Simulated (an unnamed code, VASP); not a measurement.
**One calculation of Al3GaN4, two programs**

File INCAR:

```
PREC     = Accurate       # precision mode
ENCUT    = 600            # plane-wave cutoff, eV
EDIFF    = 1E-6           # SCF threshold, eV
ISMEAR   = 0              # smearing method
SIGMA    = 0.1            # smearing width, eV
LREAL    = F              # projectors in reciprocal space
LASPH    = T              # aspherical terms in the spheres
NELM     = 80             # most SCF steps
ALGO     = Normal         # electronic algorithm
ISIF     = 3              # what is computed and relaxed
LWAVE    = F              # write WAVECAR
LCHARG   = F              # write CHGCAR
GGA      = PE             # functional
IBRION   = 2              # ionic algorithm
NSW      = 90             # ionic steps
EDIFFG   = -0.04          # ionic threshold
```

Contents of KPOINTS:

```
regular mesh
0
Gamma
  6 6 2
```

The input POSCAR:

```
Al3GaN4
1.0
    3.3522266300      0.0000000000      0.0000000000
    0.0000000000      3.3522266300      0.0000000000
    0.0000000000      0.0000000000      9.4815287300
Al Ga N
3 1 4
Direct
    0.0000000000      0.0000000000      0.2500000000
    0.5000000000      0.5000000000      0.5000000000
    0.0000000000      0.0000000000      0.7500000000
    0.5000000000      0.5000000000      0.0000000000
    0.0000000000      0.0000000000      0.0000000000
    0.5000000000      0.5000000000      0.2500000000
    0.0000000000      0.0000000000      0.5000000000
    0.5000000000      0.5000000000      0.7500000000
```

Input for the unnamed code:

```yaml
crystal:
  lattice:
    - [3.35222663, 0.0, 0.0]
    - [0.0, 3.35222663, 0.0]
    - [0.0, 0.0, 9.48152873]
  atoms:
    - { symbol: Al, position: [0.0, 0.0, 0.25] }
    - { symbol: Al, position: [0.5, 0.5, 0.5] }
    - { symbol: Al, position: [0.0, 0.0, 0.75] }
    - { symbol: Ga, position: [0.5, 0.5, 0.0] }
    - { symbol: "N", position: [0.0, 0.0, 0.0] }
    - { symbol: "N", position: [0.5, 0.5, 0.25] }
    - { symbol: "N", position: [0.0, 0.0, 0.5] }
    - { symbol: "N", position: [0.5, 0.5, 0.75] }
basis:
  ecutwfc: 420
kpoints:
  mp_grid: { grid: [6, 6, 2] }
hamiltonian:
  xc: pbe
scf:
  occupations: { method: gaussian, width: 0.1 }
  lower_state_search: "off"
output:
  forces: true
  stress: true
  eigenvalues: true
relax:
  adjacent_minimum: "off"
  f_tol: 0.04
  max_steps: 70
  cell: { stress_tol: 0.4 }
```

Alike in both runs: task relaxation of cell and atoms; functional PBE; k mesh 6 × 6 × 2; occupations gaussian, width 0.1 eV; no spin polarisation.

```csv
,VASP,unnamed code
version,VASP 6.6.1,unnamed code
potentials or method,"VASP PAW PBE potentials, release 64 (Al, Ga_d, N), cutoff 600 eV","scalar-relativistic, plane waves, PAW"
valence electrons in the cell,42,42
```

```csv
,VASP,unnamed code,unnamed code less VASP
"gap on the k mesh at the Fermi level, each at its own relaxed structure (eV)",2.31,2.33,+0.020
relaxed volume (Å³/atom),8.78,8.77,-0.008
relaxed cell length with the largest relative difference (Å),2.916,2.915,-0.0018
```

Noted on VASP's run: the volume moved by over 15 %.

How long it took:

|  | unnamed code | VASP |
| --- | --- | --- |
| wall time | 37 s | not given |
| run on | 1 thread | 1 core |
| processor | Intel Xeon at 2.7 GHz | Intel Xeon Platinum 8559C (Emerald Rapids) |
| launch command | `dft run input.yaml --threads 1 --pin off --max-ram 2560MiB --backend cpu --events-out ev --progress --plain --runs-dir out` | `mpirun -np 1 vasp_std > vasp.out` |

Each time is that of a single run on a shared host, so it is rough. The unnamed code's time covers its whole relaxation, of 10 steps. The unnamed code was a development build. These times show the scale of the cost.
